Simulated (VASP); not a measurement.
# Si62Sb (a cell with a defect) in VASP: further runs, part 2 of 2

VASP 6.6.1. The steps go on from the part before.

### Step 3. Relaxation of the atoms, PBE+D3(BJ)

Contents of INCAR:

```
SYSTEM = Si62Sb
  PREC = Accurate
  ENCUT = 520
  EDIFF = 1E-7
  ISMEAR = 0
  SIGMA = 0.02
  LREAL = Auto
  LASPH = .True.
  NELM = 100
  ALGO = Normal
  ISIF = 2
  LWAVE = .False.
  LCHARG = .False.
  GGA = PE
  IVDW = 12
  IBRION = 2
  NSW = 80
  EDIFFG = -0.03
  NELECT = 254.0
  LUSENCCL = .False.
```

Contents of KPOINTS:

```
Automatic mesh
0
Gamma
  1 1 1
  0 0 0
```

Contents of POSCAR:

```
Si62Sb
1.0
   10.8600000000      0.0000000000      0.0000000000
    0.0000000000     10.8600000000      0.0000000000
    0.0000000000      0.0000000000     10.8600000000
Si Sb
62 1
Direct
    0.5000000000      0.0000000000      0.0000000000
    0.6250000000      0.1250000000      0.1250000000
    0.7500000000      0.2500000000      0.0000000000
    0.8750000000      0.3750000000      0.1250000000
    0.7500000000      0.0000000000      0.2500000000
    0.8750000000      0.1250000000      0.3750000000
    0.0000000000      0.0000000000      0.0000000000
    0.3750000000      0.3750000000      0.1250000000
    0.5000000000      0.5000000000      0.0000000000
    0.6250000000      0.6250000000      0.1250000000
    0.7500000000      0.7500000000      0.0000000000
    0.8750000000      0.8750000000      0.1250000000
    0.2500000000      0.0000000000      0.2500000000
    0.3750000000      0.1250000000      0.3750000000
    0.5000000000      0.2500000000      0.2500000000
    0.6250000000      0.3750000000      0.3750000000
    0.7500000000      0.5000000000      0.2500000000
    0.8750000000      0.6250000000      0.3750000000
    0.5000000000      0.0000000000      0.5000000000
    0.6250000000      0.1250000000      0.6250000000
    0.7500000000      0.2500000000      0.5000000000
    0.8750000000      0.3750000000      0.6250000000
    0.7500000000      0.0000000000      0.7500000000
    0.8750000000      0.1250000000      0.8750000000
    0.0000000000      0.5000000000      0.0000000000
    0.1250000000      0.6250000000      0.1250000000
    0.2500000000      0.7500000000      0.0000000000
    0.3750000000      0.8750000000      0.1250000000
    0.0000000000      0.2500000000      0.2500000000
    0.1250000000      0.3750000000      0.3750000000
    0.2500000000      0.5000000000      0.2500000000
    0.3750000000      0.6250000000      0.3750000000
    0.5000000000      0.7500000000      0.2500000000
    0.6250000000      0.8750000000      0.3750000000
    0.0000000000      0.0000000000      0.5000000000
    0.1250000000      0.1250000000      0.6250000000
    0.2500000000      0.2500000000      0.5000000000
    0.3750000000      0.3750000000      0.6250000000
    0.5000000000      0.5000000000      0.5000000000
    0.6250000000      0.6250000000      0.6250000000
    0.7500000000      0.7500000000      0.5000000000
    0.8750000000      0.8750000000      0.6250000000
    0.2500000000      0.0000000000      0.7500000000
    0.3750000000      0.1250000000      0.8750000000
    0.5000000000      0.2500000000      0.7500000000
    0.6250000000      0.3750000000      0.8750000000
    0.7500000000      0.5000000000      0.7500000000
    0.8750000000      0.6250000000      0.8750000000
    0.0000000000      0.7500000000      0.2500000000
    0.1250000000      0.8750000000      0.3750000000
    0.0000000000      0.5000000000      0.5000000000
    0.1250000000      0.6250000000      0.6250000000
    0.2500000000      0.7500000000      0.5000000000
    0.3750000000      0.8750000000      0.6250000000
    0.0000000000      0.2500000000      0.7500000000
    0.1250000000      0.3750000000      0.8750000000
    0.2500000000      0.5000000000      0.7500000000
    0.3750000000      0.6250000000      0.8750000000
    0.5000000000      0.7500000000      0.7500000000
    0.6250000000      0.8750000000      0.8750000000
    0.0000000000      0.7500000000      0.7500000000
    0.1250000000      0.8750000000      0.8750000000
    0.2500000000      0.2500000000      0.0000000000
```

Potentials or basis: VASP PAW PBE potentials, release 64 (Si, Sb).

Launch:

```console
$ cat potpaw_PBE.64/Si/POTCAR potpaw_PBE.64/Sb/POTCAR > POTCAR
$ mpirun -np 1 vasp_gam > vasp.out
```

Run time: 16 min. Hardware: 1 × NVIDIA H100 80GB with 1 thread of AMD EPYC 7R13 (Zen 3), shared host; peak memory 1.8 GiB.

The run converged. Its results:

| Item | Value |
| --- | --- |
| Free energy | -344.5911 eV |
| Energy gained by relaxing | 18.8 meV/atom |
| Ionic steps | 23 |
| Largest force after relaxing | 0.028 eV/Å |
| Dispersion energy per atom | -0.319 eV |

Forces in eV/Å, atoms in the order of the input:
```
Si  -0.004  0.001  0.000
Si   0.008  0.008 -0.008
Si  -0.003  0.000  0.000
Si  -0.007  0.007 -0.011
Si  -0.018 -0.004  0.004
Si   0.008  0.006 -0.008
Si   0.007  0.007 -0.022
Si  -0.017 -0.017 -0.001
Si   0.005  0.005  0.001
Si   0.008  0.008 -0.015
Si   0.005  0.005  0.025
Si   0.008  0.008 -0.006
Si   0.022  0.007 -0.007
Si   0.007  0.011  0.007
Si  -0.004  0.000 -0.001
Si   0.004  0.000 -0.011
Si  -0.012 -0.022 -0.007
Si   0.011  0.013 -0.011
Si  -0.022  0.007  0.012
Si   0.008  0.015 -0.008
Si   0.005 -0.025 -0.005
Si   0.011  0.000 -0.004
Si  -0.012  0.007  0.022
Si  -0.007  0.011 -0.007
Si   0.001 -0.004  0.000
Si   0.008  0.008 -0.008
Si   0.000 -0.003  0.000
Si   0.007 -0.007 -0.011
Si   0.007  0.022 -0.007
Si   0.011  0.007  0.007
Si   0.000 -0.004 -0.001
Si   0.000  0.004 -0.011
Si  -0.022 -0.012 -0.007
Si   0.013  0.011 -0.011
Si  -0.004 -0.004  0.018
Si   0.008  0.008 -0.008
Si   0.000  0.000  0.003
Si   0.000  0.000  0.004
Si  -0.019 -0.019  0.008
Si  -0.008 -0.008  0.008
Si  -0.008 -0.008  0.008
Si   0.011  0.011 -0.013
Si   0.000  0.001  0.004
Si  -0.017  0.001  0.017
Si   0.005 -0.001 -0.005
Si  -0.004  0.000  0.000
Si  -0.008 -0.019  0.019
Si   0.011  0.004  0.000
Si  -0.004 -0.018  0.004
Si   0.006  0.008 -0.008
Si   0.007 -0.022  0.012
Si   0.015  0.008 -0.008
Si  -0.025  0.005 -0.005
Si   0.000  0.011 -0.004
Si   0.001  0.000  0.004
Si   0.001 -0.017  0.017
Si  -0.001  0.005 -0.005
Si   0.000 -0.004  0.000
Si  -0.019 -0.008  0.019
Si   0.004  0.011  0.000
Si   0.007 -0.012  0.022
Si   0.011 -0.007 -0.007
Sb  -0.011 -0.011  0.011
```

Step by step:
```
step  energy change (eV)  largest force (eV/Å)  pressure (GPa)
   1              0.0000                3.2399            1.93
   2             -0.9116                1.2677            1.55
   3             -0.9474                0.8240            1.49
   4             -1.0510                0.5953            1.42
   5             -1.0645                0.4862            1.39
   6             -1.1077                0.3164            1.35
   7             -1.1228                0.1894            1.31
   8             -1.1510                0.1272            1.29
   9             -1.1585                0.1050            1.27
  10             -1.1695                0.0708            1.25
  11             -1.1701                0.0880            1.25
  12             -1.1731                0.0406            1.24
  13             -1.1731                0.0436            1.24
  14             -1.1752                0.0381            1.24
  15             -1.1758                0.0409            1.23
  16             -1.1774                0.0424            1.23
  17             -1.1778                0.0462            1.23
  18             -1.1796                0.0381            1.24
  19             -1.1801                0.0398            1.25
  20             -1.1812                0.0440            1.25
  21             -1.1827                0.0547            1.25
  22             -1.1839                0.0354            1.25
  23             -1.1844                0.0278            1.25
```

Final structure:
```
Si Sb
1.0
    10.86000    0.00000    0.00000
     0.00000   10.86000    0.00000
     0.00000    0.00000   10.86000
Si Sb
62 1
Direct
  0.50212 0.00034 0.99866
  0.62620 0.12547 0.12453
  0.75056 0.25000 0.00000
  0.87771 0.37419 0.12257
  0.75127 0.00052 0.24948
  0.87466 0.12592 0.37534
  0.99897 0.99897 0.00100
  0.37857 0.37857 0.12796
  0.49996 0.49996 0.99746
  0.62310 0.62310 0.12664
  0.74734 0.74734 0.00260
  0.87466 0.87466 0.12408
  0.24900 0.99897 0.25103
  0.37419 0.12743 0.37229
  0.50212 0.25134 0.24966
  0.62791 0.37466 0.37547
  0.75237 0.49886 0.24999
  0.87572 0.62625 0.37428
  0.49886 0.00001 0.49763
  0.62310 0.12336 0.62690
  0.74734 0.24740 0.50266
  0.87453 0.37466 0.62209
  0.75237 0.00001 0.75114
  0.87771 0.12743 0.87581
  0.00034 0.50212 0.99866
  0.12547 0.62620 0.12453
  0.25000 0.75056 0.00000
  0.37419 0.87771 0.12257
  0.99897 0.24900 0.25103
  0.12743 0.37419 0.37229
  0.25134 0.50212 0.24966
  0.37466 0.62791 0.37547
  0.49886 0.75237 0.24999
  0.62625 0.87572 0.37428
  0.00052 0.00052 0.49873
  0.12547 0.12547 0.62380
  0.25000 0.25000 0.49944
  0.37579 0.37579 0.62261
  0.50099 0.50099 0.49820
  0.62523 0.62523 0.62477
  0.74951 0.74951 0.50049
  0.87572 0.87572 0.62375
  0.25134 0.00034 0.74788
  0.37857 0.12204 0.87143
  0.49996 0.25254 0.75004
  0.62739 0.37579 0.87421
  0.75180 0.50099 0.74901
  0.87453 0.62791 0.87534
  0.00052 0.75127 0.24948
  0.12592 0.87466 0.37534
  0.00001 0.49886 0.49763
  0.12336 0.62310 0.62690
  0.24740 0.74734 0.50266
  0.37466 0.87453 0.62209
  0.00034 0.25134 0.74788
  0.12204 0.37857 0.87143
  0.25254 0.49996 0.75004
  0.37579 0.62739 0.87421
  0.50099 0.75180 0.74901
  0.62791 0.87453 0.87534
  0.00001 0.75237 0.75114
  0.12743 0.87771 0.87581
  0.22142 0.22142 0.02858
```

Levels at points of the mesh, in eV from the Fermi level:
| k point | band 125 | band 126 | band 127 | band 128 | band 129 | band 130 | band 131 | band 132 |
| --- | --- | --- | --- | --- | --- | --- | --- | --- |
| (0.00, 0.00, 0.00) | -0.94 | -0.28 | 0.00 | 0.00 | 0.08 | 0.08 | 0.10 | 0.20 |

Caveat: the k points lie up to 0.58 Å⁻¹ apart; the cell carries a net charge on a neutralising background, which shifts energy and pressure; the cell is charged against a uniform background, so pressure and absolute levels hang on convention; spin-orbit coupling is left out, which moves the levels of the heavy elements.
